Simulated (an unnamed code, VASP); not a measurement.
MgO in VASP and in the unnamed code

The input INCAR:

```
SYSTEM = MgO
PREC = Accurate ; ENCUT = 840
EDIFF = 1E-6 ; ISMEAR = 0
SIGMA = 0.05 ; LREAL = .False.
LASPH = .True. ; NELM = 120
ALGO = Normal ; ISIF = 2
LWAVE = .False. ; LCHARG = .False.
NBANDS = 24 ; GGA_COMPAT = .False.
```

File KPOINTS:

```
Automatic mesh
0
Gamma
  6 6 6
  0 0 0
```

The input POSCAR:

```
MgO
1.0
    3.4863778627      0.0000000000      0.0000000000
   -1.7431889314      3.0192917963      0.0000000000
    0.0000000000      0.0000000000      4.1780412200
Mg O
2 2
Direct
    0.6506707661      0.3216235214      0.7500000000
    0.3173374328      0.6549568547      0.2500000000
    0.6666666667      0.3333333333      0.2500000000
    0.3333333333      0.6666666667      0.7500000000
```

Input for the unnamed code:

```yaml
crystal:
  lattice:
    - [3.4863778627, 0.0, 0.0]
    - [-1.7431889314, 3.0192917963, 0.0]
    - [0.0, 0.0, 4.17804122]
  atoms:
    - { symbol: Mg, position: [0.6506707661, 0.3216235214, 0.75] }
    - { symbol: Mg, position: [0.3173374328, 0.6549568547, 0.25] }
    - { symbol: O, position: [0.6666666667, 0.3333333333, 0.25] }
    - { symbol: O, position: [0.3333333333, 0.6666666667, 0.75] }
basis:
  ecutwfc: 420
kpoints:
  mp_grid: { grid: [6, 6, 6] }
hamiltonian:
  xc: lda
scf:
  occupations: { method: gaussian, width: 0.05 }
output:
  forces: true
  stress: true
  eigenvalues: true
```

Change from the starting cell: all Mg atoms moved -0.050 Å, as atom 1 along Cartesian [1 1 0].

Alike in both runs: task single point; functional LDA; k mesh 6 × 6 × 6; occupations gaussian, width 0.05 eV; no spin polarisation.

|  | VASP | unnamed code |
| --- | --- | --- |
| version | VASP 6.6.1 | unnamed code |
| potentials or method | VASP PAW LDA potentials, release 64 (Mg_sv, O) | scalar-relativistic, plane waves, PAW |
| plane-wave cutoff (eV) | 840 | 420 |
| valence electrons in the cell | 32 | 32 |

The unnamed code gave:

- gap on the k mesh at the Fermi level (eV): 3.34
- least direct gap on the mesh (eV): 3.34
- pressure (GPa): -3.8
- traceless stress, the component that is largest in VASP (GPa): -0.41
- rms of the force components (eV/Å): 0.244

Estimate VASP's values.

gap on the k mesh at the Fermi level (eV): 3.34; least direct gap on the mesh (eV): 3.34; pressure (GPa): -3.3; traceless stress, the component that is largest in VASP (GPa): -0.40; rms of the force components (eV/Å): 0.249.

LDA's correlation is that of Perdew and Zunger in VASP and of Perdew and Wang (1992) in the unnamed code. Atom by atom the forces differ by 0.005 eV/Å (rms over components).

How long it took:

- unnamed code: 7.4 s of wall time on 1 thread of an AMD EPYC (Zen 3), started by `dft run input.yaml --threads 1 --pin off --max-ram 2560MiB --backend cpu --events-out ev --progress --plain --runs-dir out`.

Each run was timed once on a shared host, so it is rough. A run may also have computed things that aren't shown. The unnamed code was a development build.
